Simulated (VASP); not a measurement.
Wanted: the native input for a VASP 6.6.1 run.

```yaml
Task: single point
Functional: PBE
Dispersion: D3(BJ)
Potentials_or_basis: VASP PAW PBE potentials, release 64 (Pt, S)
Cutoff: 400 eV
k_mesh: 1 × 1 × 1
Occupations: fermi-dirac, width 0.02 eV
Spin: no spin polarisation
Dipole_correction: no
Further_INCAR_settings: ALGO = Normal; EDIFF = 1e-06; NBANDS = 118; NELMDL = -8
```

The structure of PtS2 lies in POSCAR:

```
PtS2
1.0
   10.7100000000      0.0000000000      0.0000000000
   -5.3550000000      9.2751320000      0.0000000000
    0.0000000000      0.0000000000     13.9000000000
Pt S
9 18
Direct
   -0.0077442721      0.0002911010      0.1720215827
    0.0057878833      0.3425935070      0.1766115108
   -0.0056315614      0.6642924327      0.1777122302
    0.3303707735     -0.0005282944      0.1663381295
    0.3412439996      0.3388091943      0.1770071942
    0.3412621062      0.6760442870      0.1835035971
    0.6702029340     -0.0028247576      0.1707697842
    0.6693457746      0.3312405689      0.1849496403
    0.6615146123      0.6586968250      0.1785107914
    0.2049851161      0.0937237335      0.2513237410
    0.0998117691      0.2192313813      0.0846546763
    0.2370463982      0.4488453641      0.2710935252
    0.1103209051      0.5606604844      0.0938633094
    0.2096620595      0.7687545579      0.2553453237
    0.0886889318      0.8718689933      0.0783812950
    0.5340528184      0.0887965799      0.2685395683
    0.4697538874      0.2180885404      0.0818848921
    0.5518526362      0.4327809027      0.2721438849
    0.4361575522      0.5468062341      0.0934748201
    0.5688471792      0.7812611184      0.2585395683
    0.4518105350      0.8878040765      0.0841510791
    0.9006929374      0.1257556227      0.2613884892
    0.7790042147      0.2321260765      0.0948992806
    0.8863692368      0.4530932821      0.2758489209
    0.7766644150      0.5491458235      0.0946762590
    0.8844713980      0.7824255224      0.2603237410
    0.7710547713      0.8863485716      0.0855395683
```

The input as run:

INCAR

```
ALGO     = Normal         # electronic algorithm
EDIFF    = 1E-6           # SCF threshold, eV
ENCUT    = 400            # plane-wave cutoff, eV
GGA      = PE             # functional
GGA_COMPAT= F            
ISIF     = 2              # what is computed and relaxed
ISMEAR   = -1             # smearing method
IVDW     = 12             # dispersion correction
LASPH    = T              # aspherical terms in the spheres
LCHARG   = F              # write CHGCAR
LREAL    = F              # projectors in reciprocal space
LWAVE    = F              # write WAVECAR
NBANDS   = 118            # bands
NELM     = 120            # most SCF steps
NELMDL   = -8           
PREC     = Accurate       # precision mode
SIGMA    = 0.02           # smearing width, eV
```

KPOINTS

```
k-points
0
Gamma
  1 1 1
```

Potentials or basis: VASP PAW PBE potentials, release 64 (Pt, S).

Run with:

```sh
$ cat potpaw_PBE.64/Pt/POTCAR potpaw_PBE.64/S/POTCAR > POTCAR
$ mpirun -np 1 vasp_gam > vasp.out
```

Results of the run:

```yaml
Largest_force: 2.607 eV/Å
Dispersion_energy_per_atom: -0.273 eV
```

Caveat: the k points lie up to 0.68 Å⁻¹ apart; the atoms stand as in a frame of molecular dynamics; there is no dipole correction, which matters where the two faces differ.

It took 6.9 min on 1 thread of Intel Xeon 8481C, on a shared host, peak memory 0.82 GiB.
